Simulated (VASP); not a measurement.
Wanted: the native input for a VASP 6.6.1 run.

```yaml
Task: single point
Functional: r2SCAN
Potentials_or_basis: VASP PAW PBE potentials, release 64 (Hf_pv, O)
Cutoff: 660 eV
k_mesh: 9 × 9 × 9
Occupations: gaussian, width 0.0286 eV
Spin: no spin polarisation
Dipole_correction: no
Further_INCAR_settings: ALGO = Normal; EDIFF = 1e-06; NBANDS = 18
```

Crystal: HfO2.

```
Hf O
1.0
     0.00000    2.53219    2.53219
     2.53219    0.00000    2.53219
     2.53219    2.53219    0.00000
Hf O
1 2
Direct
  0.00000 0.00000 0.00000
  0.25000 0.25000 0.25000
  0.75000 0.75000 0.75000
```

The input as run:

POSCAR

```
HfO2
1.0
    0.0000000000      2.5321880000      2.5321880000
    2.5321880000      0.0000000000      2.5321880000
    2.5321880000      2.5321880000      0.0000000000
Hf O
1 2
Direct
    0.0000000000      0.0000000000      0.0000000000
    0.2500000000      0.2500000000      0.2500000000
    0.7500000000      0.7500000000      0.7500000000
```

INCAR.step1

```
  PREC = Accurate
  ENCUT = 660
  ISMEAR = 0
  SIGMA = 0.0286
  LREAL = False
  LASPH = True
  NELM = 120
  NBANDS = 18
  GGA = PE
  ALGO = Normal
  EDIFF = 1E-5
  LWAVE = True
  LCHARG = False
  GGA_COMPAT = False
```

INCAR.step2

```
  PREC = Accurate
  ENCUT = 660
  EDIFF = 1E-6
  ISMEAR = 0
  SIGMA = 0.0286
  LREAL = False
  LASPH = True
  NELM = 120
  ALGO = Normal
  ISIF = 2
  LWAVE = False
  LCHARG = True
  METAGGA = R2SCAN
  LMIXTAU = True
  LELF = True
  LVHAR = True
  NBANDS = 18
  ISTART = 1
  GGA_COMPAT = False
```

KPOINTS

```
regular mesh
0
Gamma
  9 9 9
```

Potentials or basis: VASP PAW PBE potentials, release 64 (Hf_pv, O).

The run is started by

```sh
$ cat potpaw_PBE.64/Hf_pv/POTCAR potpaw_PBE.64/O/POTCAR > POTCAR
$ cp INCAR.step1 INCAR
$ mpirun -np 1 vasp_std > vasp.out
$ cp INCAR.step2 INCAR
$ mpirun -np 1 vasp_std > vasp.out
```

Results of the run:

```yaml
Pressure: -5.2 GPa
Band_gap_on_the_k_mesh: 4.42 eV (least direct gap 4.53 eV)
```

Caveat: the cell stands under tension; the PAW data sets were made with another functional, which shifts forces and pressure a little; spin-orbit coupling is left out, which moves the levels of the heavy elements; an odd mesh through Γ misses points on the zone boundary, where band edges can lie.

Wall time 94 s on 1 thread of Intel Xeon 8481C, with other jobs on the host, peak memory 0.19 GiB.
